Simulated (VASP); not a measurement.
Crystal: KRbF2.

```
CELL_PARAMETERS angstrom
1.93283 1.11592 6.34523
-1.93283 1.11592 6.34523
0.00000 -2.23184 6.34523
ATOMIC_POSITIONS crystal
K 0.00000 0.00000 0.00000
Rb 0.50000 0.50000 0.50000
F 0.25488 0.25488 0.25488
F 0.74512 0.74512 0.74512
```

Base run:

| Quantity | Value |
| --- | --- |
| Program | VASP 6.6.1 |
| Functional | r2SCAN |
| Potentials or basis | VASP PAW PBE potentials, release 64 (K_sv, Rb_sv, F) |
| Cutoff | 520 eV |
| k mesh | 6 × 6 × 6 |
| Occupations | gaussian, width 0.01 eV |
| Spin | no spin polarisation |

Its results: band gap on the k mesh 6.64 eV; pressure 0.0 GPa.

Q: The run is repeated on the same cell with these changes: functional from r2SCAN to PBE; k mesh from 6 × 6 × 6 to 8 × 8 × 8. What comes out?

A: Band gap on the k mesh 5.98 eV; pressure 1.8 GPa.

Several settings changed at once.

Caveats: the PAW data sets were made with another functional, which shifts forces and pressure a little (at least some runs).

A k mesh can miss the band edges.

Wall-clock times with 4 atoms in the input: PBE single point, 7.2 min; r2SCAN single point, 12 min. They ran on one MPI rank of Intel Xeon Platinum 8488C (Sapphire Rapids). Launch command: `mpirun -np 1 vasp_std > vasp.out`. The times give a sense of scale, and aren't a controlled comparison. The hosts were shared with other jobs.
